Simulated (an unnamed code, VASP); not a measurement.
# CoSi2: VASP beside the unnamed code

```
Co Si
1.0
     0.00000    5.35600    5.35600
     2.67800    0.00000    2.67800
     2.67800    2.67800    0.00000
Co Si
2 4
Direct
  0.00000 0.00000 0.00000
  0.50000 0.00000 0.00000
  0.12500 0.25000 0.25000
  0.37500 0.75000 0.75000
  0.62500 0.25000 0.25000
  0.87500 0.75000 0.75000
```

Alike in both runs: task single point; functional PBE; k mesh 4 × 8 × 8; occupations fermi-dirac, width 0.05 eV; no spin polarisation.

```csv
,VASP,unnamed code
version,VASP 6.6.1,unnamed code
potentials or method,"VASP PAW PBE potentials, release 64 (Co, Si)",PAW plane waves
plane-wave cutoff (eV),600,420
valence electrons in the cell,34,50
```

The unnamed code gave:

| Quantity | Value |
| --- | --- |
| pressure (GPa) | 0.4 |

Question: What did VASP give for the same quantities?

Answer: Pressure (GPa): 0.2.

The functional is the same, so the differences come from potentials, cutoffs and numerics. VASP's potentials hold 34 valence electrons a cell and the unnamed code's 50, so a difference there can come from the potentials and not from the codes.

How long it took:

|  | VASP | unnamed code |
| --- | --- | --- |
| wall time | not given | 3 s |
| run on | 1 core | 2 threads |
| processor | virtual AMD Turin | Arm Neoverse V1 |
| launch command | `mpirun -np 1 vasp_std > vasp.out` | `dft run input.yaml --threads 2 --pin off --max-ram 5632MiB --backend cpu --events-out ev --progress --plain --runs-dir out` |

Each run was timed once on a host shared with other jobs, which can slow it. A run may also have computed things that aren't shown. The unnamed code was a development build. These times show the scale of the cost.
